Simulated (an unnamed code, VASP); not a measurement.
# NaH in VASP and in the unnamed code

```xyz
14
Lattice="3.3748 0.0000 0.0000 -1.6874 2.9227 0.0000 0.0000 0.0000 20.1867" Properties=species:S:1:pos:R:3 pbc="T T T"
Na    0.0000    0.0000    0.0325
Na    0.0000    1.9485    2.9816
Na    0.0000    0.0000    5.8554
Na    1.6874    0.9742    8.6515
Na    0.0000    1.9485   11.4475
Na    0.0000    0.0000   14.3213
Na    0.0000    1.9485   17.2704
H     1.6874    0.9742    1.5086
H     1.6874    0.9742    4.4582
H     0.0000    1.9485    7.2537
H     0.0000    0.0000   10.0493
H     1.6874    0.9742   12.8448
H     1.6874    0.9742   15.7943
H     1.6874    0.9742   18.7448
```

Alike in both runs: functional PBE; k mesh 9 × 9 × 2; occupations gaussian, width 0.02 eV; no spin polarisation.

The unnamed code relaxed the structure, and its values are those at the end. VASP's run is a single point on that final structure, the one shown.

|  | VASP | unnamed code |
| --- | --- | --- |
| version | VASP 6.6.1 | unnamed code |
| potentials or method | VASP PAW PBE potentials, release 64 (Na_pv, H) | scalar-relativistic, plane waves, PAW |
| plane-wave cutoff (eV) | 520 | 420 |
| valence electrons in the cell | 56 | 70 |

|  | VASP | unnamed code | unnamed code less VASP |
| --- | --- | --- | --- |
| gap on the k mesh at the Fermi level (eV) | 2.83 | 2.83 | +0.002 |
| least direct gap on the mesh (eV) | 3.07 | 3.07 | 0.000 |
| pressure (GPa) | 0.0 | 0.0 | +0.03 |

VASP's potentials hold 56 valence electrons a cell and the unnamed code's 70, so a difference there can come from the potentials and not from the codes.

Time and hardware:

|  | VASP | unnamed code |
| --- | --- | --- |
| wall time | not given | 51 s |
| run on | 1 core | 1 thread |
| processor | AMD EPYC 9R45 (Zen 5) | Arm Neoverse V1 |
| launch command | `mpirun -np 1 vasp_std > vasp.out` | `dft run input.yaml --threads 1 --pin off --max-ram 2560MiB --backend cpu --events-out ev --progress --plain --runs-dir out` |

Each run was timed once on a host shared with other jobs, which can slow it. The unnamed code's time covers its whole relaxation, of 5 steps. The unnamed code was a development build.
